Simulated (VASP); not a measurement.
# BaTiO3 (Pm-3m) in VASP: notebook

Runs on BaTiO3. Level: LDA. Tasks: single point.

Program: VASP 6.6.1. These are calculated values, not measurements. Logs are shortened: lines on timing, memory, paths and dates and some standing lists are left out, and cuts for length are marked.

## (1) The cell of the first run

The structure is cubic, space group Pm-3m (No. 221). The conventional cell has a = 3.813 Å, b = 3.813 Å, c = 3.813 Å, α = 90.00°, β = 90.00°, γ = 90.00°. Ba (site symmetry m-3m) has 12 O at 2.70 Å and 8 Ti at 3.30 Å within 3.6 Å. Within 2.5 Å of Ti (site symmetry m-3m) lie 6 O at 1.91 Å. Within 2.5 Å of O (site symmetry 4/mmm) lie 2 Ti at 1.91 Å.

## (2) Single point, LDA (11.09 Å³/atom)

The input, INCAR:

```
SYSTEM = BaTiO3
PREC = Accurate ; ENCUT = 1340
EDIFF = 1E-6 ; ISMEAR = 0
SIGMA = 0.02 ; LREAL = .FALSE.
LASPH = .TRUE. ; NELM = 120
ALGO = Normal ; ISIF = 2
LWAVE = .FALSE. ; LCHARG = .FALSE.
NBANDS = 28 ; GGA_COMPAT = .FALSE.
```

The input, KPOINTS:

```
Automatic mesh
0
G
  8 8 8
  0 0 0
```

The input, POSCAR:

```
BaTiO3
1.0
    3.8127320756      0.0000000000      0.0000000000
    0.0000000000      3.8127320756      0.0000000000
    0.0000000000      0.0000000000      3.8127320756
Ba Ti O
1 1 3
Direct
    0.0000000000      0.0000000000      0.0000000000
    0.5000000000      0.5000000000      0.5000000000
    0.5000000000      0.5000000000      0.0000000000
    0.0000000000      0.5000000000      0.5000000000
    0.5000000000      0.0000000000      0.5000000000
```

Potentials or basis: VASP PAW LDA potentials, release 64 (Ba_sv, Ti_sv, O_h).

Started as:

```console
> cat potpaw_LDA.64/Ba_sv/POTCAR potpaw_LDA.64/Ti_sv/POTCAR potpaw_LDA.64/O_h/POTCAR > POTCAR
> mpirun -np 1 vasp_std > vasp.out
```

OUTCAR:

```text
SYSTEM = BaTiO3
   PREC = Accurate
   ENCUT = 1340
   EDIFF = 1E-6
   ISMEAR = 0
   LREAL = .FALSE.
   LASPH = .TRUE.
   NELM = 120
   ISIF = 2

 ion  position               nearest neighbor table
   1  0.000  0.000  0.000-   3 2.70   4 2.70   5 2.70   4 2.70   5 2.70   3 2.70   4 2.70   4 2.70
                             3 2.70   5 2.70   5 2.70   3 2.70   2 3.30   2 3.30   2 3.30   2 3.30
   2  0.500  0.500  0.500-   3 1.91   4 1.91   5 1.91   3 1.91   5 1.91   4 1.91   1 3.30   1 3.30
                             1 3.30   1 3.30   1 3.30   1 3.30   1 3.30   1 3.30
   3  0.500  0.500  0.000-   2 1.91   2 1.91   1 2.70   1 2.70   1 2.70   1 2.70
   4  0.000  0.500  0.500-   2 1.91   2 1.91   1 2.70   1 2.70   1 2.70   1 2.70
   5  0.500  0.000  0.500-   2 1.91   2 1.91   1 2.70   1 2.70   1 2.70   1 2.70

  LATTYP: Found a simple cubic cell.
 ALAT       =     3.8127320756

  Lattice vectors:

 A1 = (   3.8127320756,   0.0000000000,   0.0000000000)
 A2 = (   0.0000000000,   3.8127320756,   0.0000000000)
 A3 = (   0.0000000000,   0.0000000000,   3.8127320756)

Analysis of symmetry for initial positions (statically):
=====================================================================
 Subroutine PRICEL returns:
 Original cell was already a primitive cell.

 Routine SETGRP: Setting up the symmetry group for a
 simple cubic supercell.

 Subroutine GETGRP returns: Found 48 space group operations
 (whereof 48 operations were pure point group operations)
 out of a pool of 48 trial point group operations.

The static configuration has the point symmetry O_h .

Analysis of symmetry for dynamics (positions and initial velocities):
=====================================================================
 Subroutine PRICEL returns:
 Original cell was already a primitive cell.

 Routine SETGRP: Setting up the symmetry group for a
 simple cubic supercell.

 Subroutine GETGRP returns: Found 48 space group operations
 (whereof 48 operations were pure point group operations)
 out of a pool of 48 trial point group operations.

The dynamic configuration has the point symmetry O_h .

 Subroutine INISYM returns: Found 48 space group operations
 (whereof 48 operations are pure point group operations),
 and found     1 'primitive' translations

----------------------------------------------------------------------------------------

                                     Primitive cell
[... 92 lines left out ...]
   LNONCOLLINEAR =      F non collinear calculations
   LSORBIT =      F    spin-orbit coupling
   LASPH  =      T    aspherical Exc in radial PAW
   ENCUT  = 1340.0 eV  98.49 Ry    9.92 a.u.  11.38 11.38 11.38*2*pi/ulx,y,z
   NELM   =    120;   NELMIN=  2; NELMDL= -5     # of ELM steps
   EDIFF  = 0.1E-05   stopping-criterion for ELM
   LREAL  =      F    real-space projection
   EDIFFG = 0.1E-04   stopping-criterion for IOM
   NSW    =      0    number of steps for IOM
   IBRION =     -1    ionic relax: 0-MD 1-quasi-New 2-CG
   NFREE  =      0    steps in history (QN), initial steepest desc. (CG)
   ISIF   =      2    stress and relaxation
   ISYM   =      2    0-nonsym 1-usesym 2-fastsym
   POTIM  = 0.5000    time-step for ionic-motion
   TEBEG  =    0.0;   TEEND  =   0.0 temperature during run
   PSTRESS=    0.0 pullay stress
   NELECT =      40.0000    total number of electrons
   NUPDOWN=      -1.0000    fix difference up-down
   EMIN   =  10.00;   EMAX   =-10.00  energy-range for DOS
   EFERMI =   0.00;   METHOD = LEGACY
   ISMEAR =     0;   SIGMA  =   0.02  broadening in eV -4-tet -1-fermi 0-gaus
   EFERMI_NEDOS =   21; number of points for ismear=-14 and -15
   IALGO  =     38    algorithm
   IMIX   =      4    mixing-type and parameters
     AMIX     =   0.40;   BMIX     =  1.00
     AMIX_MAG =   1.60;   BMIX_MAG =  1.00
  volume/ion in A,a.u.               =      11.09        74.81
  Fermi-wavevector in a.u.,A,eV,Ry     =   1.468448  2.774964 29.338776  2.156339
  Thomas-Fermi vector in A             =   2.583944
   LORBIT       =      0    0 simple, 1 ext, 2 COOP (PROOUT), +10 PAW based schemes
   GGA     = CA    functional components
   LHFCALC =     F    Hartree Fock is set to
   AEXX    =    0.0000 exact exchange contribution
   IVDW    =     0    specifies the selected vdW correction
   LEPSILON=     F    determine dielectric tensor
   LRPA    =     F    only Hartree local field effects (RPA)
 non-spin polarized calculation
 Gauss-broadening in eV      SIGMA  =   0.02
  energy-cutoff  :     1340.00
  volume of cell :       55.43
 maximum number of plane-waves:      6216
 NGX is ok and might be reduce to    48

 number of electron      40.0000003 magnetization

 Free energy of the ion-electron system (eV)
  ---------------------------------------------------
  ext. energy  EPLUGINS =         0.00000000
  ---------------------------------------------------
  free energy    TOTEN  =       -43.71341519 eV

  energy without entropy =      -43.71341519  energy(sigma->0) =      -43.71341519

 E-fermi :   5.3110     XC(G=0): -12.5031

 val. band max:        5.2085277936   @ k =   0.0000   0.0000   0.0000
 cond. band min:       7.0812810094   @ k =   0.0000   0.0000   0.0000
 fundamental gap:      1.8727532157
 Fermi energy:         5.3110330156

 k-point     1 :       0.0000    0.0000    0.0000
  band No.  band energies     occupation
      1     -50.0915      2.00000
      2     -26.8098      2.00000
      3     -26.8098      2.00000
      4     -26.8098      2.00000
      5     -19.2734      2.00000
      6     -11.6844      2.00000
[... 733 lines left out ...]
     27      14.2698      0.00000
     28      15.1830      0.00000

 [... further k-points ...]
[... 5 lines left out ...]
  --------------------------------------------------------------------------------------
  -------------------------------------------------------------------------------------
  Total        9.0555143      9.0555143      9.0555143     -0.0000000     -0.0000000     -0.0000000
  in kB      261.7669645    261.7669645    261.7669645     -0.0000000     -0.0000000     -0.0000000
  external PRESSURE =     261.7669645 kB  Pullay stress =       0.0000000 kB

 VOLUME and BASIS-vectors are now :
 -----------------------------------------------------------------------------
  energy-cutoff  :     1340.00
  volume of cell :       55.43
      direct lattice vectors                 reciprocal lattice vectors
     3.812732076  0.000000000  0.000000000     0.262279116  0.000000000  0.000000000
     0.000000000  3.812732076  0.000000000     0.000000000  0.262279116  0.000000000
     0.000000000  0.000000000  3.812732076     0.000000000  0.000000000  0.262279116

 POSITION                                       TOTAL-FORCE (eV/Angst)
 -----------------------------------------------------------------------------------
      0.00000      0.00000      0.00000         0.000000      0.000000      0.000000
      1.90637      1.90637      1.90637         0.000000      0.000000      0.000000
      1.90637      1.90637      0.00000         0.000000      0.000000      0.000000
      0.00000      1.90637      1.90637         0.000000      0.000000      0.000000
      1.90637      0.00000      1.90637         0.000000      0.000000      0.000000
 -----------------------------------------------------------------------------------
    total drift:                                0.000000     -0.000000     -0.000000

  FREE ENERGIE OF THE ION-ELECTRON SYSTEM (eV)
  ---------------------------------------------------
  free  energy   TOTEN  =       -43.7134151926 eV

  energy  without entropy=      -43.7134151926  energy(sigma->0) =      -43.71341519
```

OSZICAR:

```text
N       E                     dE             d eps       ncg     rms          rms(c)
DAV:   1     0.682143085519E+03    0.68214E+03   -0.36993E+04  1960   0.320E+03
DAV:   2     0.690897684087E+02   -0.61305E+03   -0.58470E+03  2016   0.673E+02
DAV:   3    -0.459256443164E+02   -0.11502E+03   -0.10816E+03  2876   0.217E+02
DAV:   4    -0.535548499291E+02   -0.76292E+01   -0.76012E+01  2620   0.542E+01
DAV:   5    -0.538288261912E+02   -0.27398E+00   -0.27373E+00  2876   0.998E+00    0.270E+01
DAV:   6    -0.437318940372E+02    0.10097E+02   -0.50045E+01  2772   0.716E+01    0.108E+01
DAV:   7    -0.438138717529E+02   -0.81978E-01   -0.78009E+00  2636   0.211E+01    0.835E+00
DAV:   8    -0.437213462368E+02    0.92526E-01   -0.98840E-01  2416   0.989E+00    0.224E+00
DAV:   9    -0.437268724738E+02   -0.55262E-02   -0.20439E-01  2704   0.354E+00    0.106E+00
DAV:  10    -0.437195827671E+02    0.72897E-02   -0.13194E-01  2624   0.277E+00    0.694E-01
DAV:  11    -0.437136279018E+02    0.59549E-02   -0.38336E-02  2920   0.126E+00    0.160E-01
DAV:  12    -0.437133937044E+02    0.23420E-03   -0.25017E-03  2396   0.460E-01    0.497E-02
DAV:  13    -0.437134330017E+02   -0.39297E-04   -0.34522E-04  2732   0.112E-01    0.355E-02
DAV:  14    -0.437134173147E+02    0.15687E-04   -0.13485E-04  2336   0.703E-02    0.189E-02
DAV:  15    -0.437134166268E+02    0.68787E-06   -0.31975E-05  2784   0.544E-02    0.116E-02
DAV:  16    -0.437134150643E+02    0.15626E-05   -0.54798E-06  2252   0.217E-02    0.303E-03
DAV:  17    -0.437134151926E+02   -0.12834E-06   -0.15127E-06  1372   0.806E-03
   1 F= -.43713415E+02 E0= -.43713415E+02  d E =-.258302E-15
```

Wall time 3.7 min (1 thread of AMD EPYC 7R13 (Zen 3), shared host); peak memory 0.41 GiB.

Results:

| Quantity | Value |
| --- | --- |
| Free energy | -43.7134 eV |
| Pressure | 26.2 GPa |
| Band gap on the k mesh | 1.87 eV |

Caveat: the cell stands under pressure; spin-orbit coupling is left out, which moves the levels of the heavy elements. LDA gaps usually lie below the measured ones, often by a third to a half.

## (3) Single point, LDA (11.82 Å³/atom)

This run uses another cell than the first one, of 11.82 Å³/atom.

The input, INCAR:

```
  ALGO = Normal
  EDIFF = 1E-6
  ENCUT = 1340
  GGA = CA
  GGA_COMPAT = F
  ISIF = 2
  ISMEAR = 0
  LASPH = T
  LCHARG = F
  LREAL = F
  LWAVE = F
  NBANDS = 28
  NELM = 120
  PREC = Accurate
  SIGMA = 0.02
```

The input, KPOINTS:

```
k-points
0
Gamma
  8 8 8
```

Changes to POSCAR since step 2:

```diff
@@ -2,5 +2,5 @@
 1.0
-    3.8127320756      0.0000000000      0.0000000000
-    0.0000000000      3.8127320756      0.0000000000
-    0.0000000000      0.0000000000      3.8127320756
+    3.8947513397      0.0000000000      0.0000000000
+    0.0000000000      3.8947513397      0.0000000000
+    0.0000000000      0.0000000000      3.8947513397
 Ba Ti O
```

Potentials or basis: VASP PAW LDA potentials, release 64 (Ba_sv, Ti_sv, O_h).

Started as:

```console
> cat potpaw_LDA.64/Ba_sv/POTCAR potpaw_LDA.64/Ti_sv/POTCAR potpaw_LDA.64/O_h/POTCAR > POTCAR
> mpirun -np 1 vasp_std > vasp.out
```

Run time: 12 min. Hardware: 1 thread of AMD EPYC 7R13 (Zen 3), shared host; peak memory 0.4 GiB.

The run converged. Its results:

```yaml
Free_energy: -44.1112 eV
Pressure: 9.0 GPa
Band_gap_on_the_k_mesh: 1.81 eV (least direct gap 1.86 eV)
```

Levels at points of the mesh, in eV from the valence-band top:
| k point | band 17 | band 18 | band 19 | band 20 | band 21 | band 22 | band 23 | band 24 |
| --- | --- | --- | --- | --- | --- | --- | --- | --- |
| (0.00, 0.00, 0.00) | -1.25 | -0.05 | -0.05 | -0.05 | 1.81 | 1.81 | 1.81 | 4.51 |
| (0.50, 0.00, 0.00) | -1.95 | -1.95 | -0.70 | -0.70 | 2.02 | 3.88 | 3.88 | 4.55 |
| (0.50, 0.50, 0.00) | -1.67 | -0.80 | -0.80 | -0.10 | 3.90 | 3.90 | 4.33 | 5.52 |
| (0.50, 0.50, 0.50) | -2.34 | 0.00 | 0.00 | 0.00 | 4.67 | 4.67 | 4.67 | 7.05 |

Caveat: the cell stands under pressure; spin-orbit coupling is left out, which moves the levels of the heavy elements.
